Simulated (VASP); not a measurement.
Set up this calculation in VASP 6.6.1, as the native input.

```
Task                   : single point
Functional             : r2SCAN
Potentials or basis    : VASP PAW PBE potentials, release 64 (Fe, Ni)
Cutoff                 : 520 eV
k mesh                 : 16 × 16 × 12
Occupations            : gaussian, width 0.1 eV
Spin                   : no spin polarisation
Dipole correction      : no
Further INCAR settings : ALGO = Normal; EDIFF = 1e-07; NBANDS = 16
```

The system is FeNi.

```
CELL_PARAMETERS angstrom
2.53300 0.00000 0.00000
0.00000 2.53300 0.00000
0.00000 0.00000 3.58200
ATOMIC_POSITIONS crystal
Fe 0.00000 0.00000 0.00000
Ni 0.50000 0.50000 0.50000
```

The input as run:

POSCAR

```
FeNi
1.0
    2.5330000000      0.0000000000      0.0000000000
    0.0000000000      2.5330000000      0.0000000000
    0.0000000000      0.0000000000      3.5820000000
Fe Ni
1 1
Direct
    0.0000000000      0.0000000000      0.0000000000
    0.5000000000      0.5000000000      0.5000000000
```

INCAR.step1

```
ALGO = Normal
EDIFF = 1E-4
ENCUT = 520
GGA = PE
ISMEAR = 0
LASPH = T
LCHARG = F
LREAL = F
LWAVE = T
NBANDS = 16
NELM = 80
PREC = Accurate
SIGMA = 0.1
```

INCAR.step2

```
ALGO = Normal
EDIFF = 1E-7
ENCUT = 520
ISIF = 2
ISMEAR = 0
ISTART = 1
LASPH = T
LCHARG = F
LMIXTAU = T
LREAL = F
LWAVE = F
METAGGA = R2SCAN
NBANDS = 16
NELM = 80
PREC = Accurate
SIGMA = 0.1
```

KPOINTS

```
k-points
0
Gamma
  16 16 12
```

Potentials or basis: VASP PAW PBE potentials, release 64 (Fe, Ni).

Command:

```console
$ cat potpaw_PBE.64/Fe/POTCAR potpaw_PBE.64/Ni/POTCAR > POTCAR
$ cp INCAR.step1 INCAR
$ mpirun -np 1 vasp_std > vasp.out
$ cp INCAR.step2 INCAR
$ mpirun -np 1 vasp_std > vasp.out
```

Results of the run:

- Pressure: -24.2 GPa
- Band gap on the k mesh: zero (band 9 reaches 7.48 eV, above the bottom of band 10 at 6.50 eV)

Caveat: the PAW data sets were made with another functional, which shifts forces and pressure a little; the run has no spin polarisation.

Run time: 4.9 min on 1 thread of Intel(R) Xeon(R) 6975P-C (Granite Rapids), with other jobs on the host, peak memory 0.24 GiB.
